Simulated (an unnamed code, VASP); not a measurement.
**Two plane-wave programs on Br**

INCAR

```
SYSTEM = Br
  ALGO = Fast
  EDIFF = 1E-7
  ENCUT = 520
  GGA = PE
  ISIF = 2
  ISMEAR = 0
  IVDW = 12
  LASPH = .True.
  LCHARG = .False.
  LREAL = .False.
  LWAVE = .False.
  NBANDS = 10
  NELM = 60
  PREC = Accurate
  SIGMA = 0.15
```

KPOINTS

```
k-points
0
Gamma
  22 22 22
  0 0 0
```

File POSCAR:

```
Br
1.0
   -1.3742500000      1.3742500000      3.8943000000
    1.3742500000     -1.3742500000      3.8943000000
    1.3742500000      1.3742500000     -3.8943000000
Br
1
Direct
    0.0000000000      0.0000000000      0.0000000000
```

Input for the unnamed code:

```yaml
crystal:
  lattice:
    - [-1.37425, 1.37425, 3.8943]
    - [1.37425, -1.37425, 3.8943]
    - [1.37425, 1.37425, -3.8943]
  atoms:
    - { symbol: Br, position: [0.0, 0.0, 0.0] }
basis:
  ecutwfc: 420
kpoints:
  mp_grid: { grid: [22, 22, 22] }
hamiltonian:
  xc: pbe
  dispersion: d3bj
scf:
  occupations: { method: gaussian, width: 0.15 }
output:
  forces: true
  stress: true
  eigenvalues: true
```

Alike in both runs: task single point; functional PBE; dispersion D3(BJ); k mesh 22 × 22 × 22; occupations gaussian, width 0.15 eV; no spin polarisation.

|  | VASP | unnamed code |
| --- | --- | --- |
| version | VASP 6.6.1 | unnamed code |
| potentials or method | VASP PAW PBE potentials, release 64 (Br) | scalar-relativistic, plane waves, PAW |
| plane-wave cutoff (eV) | 520 | 420 |
| valence electrons in the cell | 7 | 7 |

|  | VASP | unnamed code | unnamed code less VASP |
| --- | --- | --- | --- |
| gap on the k mesh at the Fermi level (eV) | none | none | - |
| pressure (GPa) | 3.8 | 3.8 | -0.01 |
| traceless stress, the component that is largest in VASP (GPa) | -4.94 | -4.93 | +0.015 |

A gap of «none» marks a metal or a gap that the smearing closes.

How long it took:

- unnamed code: 5.6 s of wall time on 1 thread of an Intel Xeon 6975P-C (Granite Rapids), started by `dft run input.yaml --threads 1 --pin off --max-ram 2048MiB --backend cpu --events-out ev --progress --plain --runs-dir out`.

Each run was timed once on a host shared with other jobs, which can slow it. A time includes anything else that the run computed. The unnamed code was a development build.
